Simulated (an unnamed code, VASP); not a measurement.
## One calculation of Ga3PN2, two programs

```
CELL_PARAMETERS angstrom
2.61389 1.50913 4.13990
-2.61389 1.50913 4.13990
0.00000 -3.01826 4.13990
ATOMIC_POSITIONS crystal
Ga 0.00000 0.50000 0.00000
Ga 0.50000 0.00000 0.00000
Ga 0.00000 0.00000 0.50000
P 0.00000 0.00000 0.00000
N 0.62504 0.62504 0.62504
N 0.37496 0.37496 0.37496
```

Change from the starting cell: species swapped into the Tb2Al3Pt type (R-3m, No. 166).

Alike in both runs: task single point; functional PBE; k mesh 6 × 6 × 6; occupations gaussian, width 0.1 eV; collinear spin.

```csv
,VASP,unnamed code
version,VASP 6.6.1,unnamed code
potentials or method,"VASP PAW PBE potentials, release 64 (Ga_d, P, N)","scalar-relativistic, plane waves, PAW"
plane-wave cutoff (eV),520,420
valence electrons in the cell,54,54
```

|  | VASP | unnamed code | unnamed code less VASP |
| --- | --- | --- | --- |
| gap on the k mesh at the Fermi level (eV) | none | none | - |
| pressure (GPa) | 0.4 | 0.3 | -0.08 |
| traceless stress, the component that is largest in VASP (GPa) | -8.23 | -8.21 | +0.027 |
| rms of the force components (eV/Å) | 0.062 | 0.062 | +0.0002 |
| net moment per atom (μB) | 0.56 | 0.56 | 0.000 |
| size of the moment on the site where the two differ most (μB) | 1.25 | 1.74 | +0.480 |

Site moments also hang on the region over which each program counts them. Atom by atom the forces differ by 0.000 eV/Å (rms over components). A gap of «none» marks a metal or a gap that the smearing closes.

Time and hardware:

- unnamed code: 13 s of wall time on 1 thread of an AMD EPYC 7R43 (Zen 3), started by `dft run input.yaml --threads 1 --pin off --max-ram 2560MiB --backend cpu --events-out ev --progress --plain --runs-dir out`.

Each run was timed once on a host shared with other jobs, which can slow it. A time includes anything else that the run computed. The unnamed code was a development build.
